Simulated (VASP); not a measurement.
A run of VASP 6.6.1:

INCAR

```
SYSTEM = C
PREC = Accurate ; ENCUT = 520
EDIFF = 1E-8 ; ISMEAR = -1
SIGMA = 0.08 ; LREAL = .False.
LASPH = .True. ; NELM = 100
ALGO = Normal ; ISIF = 2
LWAVE = .False. ; LCHARG = .False.
GGA = PE ; LEFG = .True.
NBANDS = 11
```

Contents of KPOINTS:

```
regular mesh
0
Gamma
  20 20 20
  0 0 0
```

POSCAR

```
C
1.0
    0.0356680000      1.8012340000      1.8012340000
    1.8012340000      0.0356680000      1.8012340000
    1.8012340000      1.8012340000      0.0356680000
C
2
Direct
    0.5000000000      0.5000000000      0.5000000000
    0.7500000000      0.7500000000      0.7500000000
```

Potentials or basis: VASP PAW PBE potentials, release 64 (C).

Run with:

```bash
$ cat potpaw_PBE.64/C/POTCAR > POTCAR
$ mpirun -np 1 vasp_std > vasp.out
```

Hardware: 1 thread of Intel(R) Xeon(R) Platinum 8488C (Sapphire Rapids), with other jobs on the host.

Question: Estimate the wall time of this run.

Answer: Run time: 66 s on 1 thread of Intel(R) Xeon(R) Platinum 8488C (Sapphire Rapids), on a shared host, peak memory 0.18 GiB. Counts: scf iterations 12, k points 781.
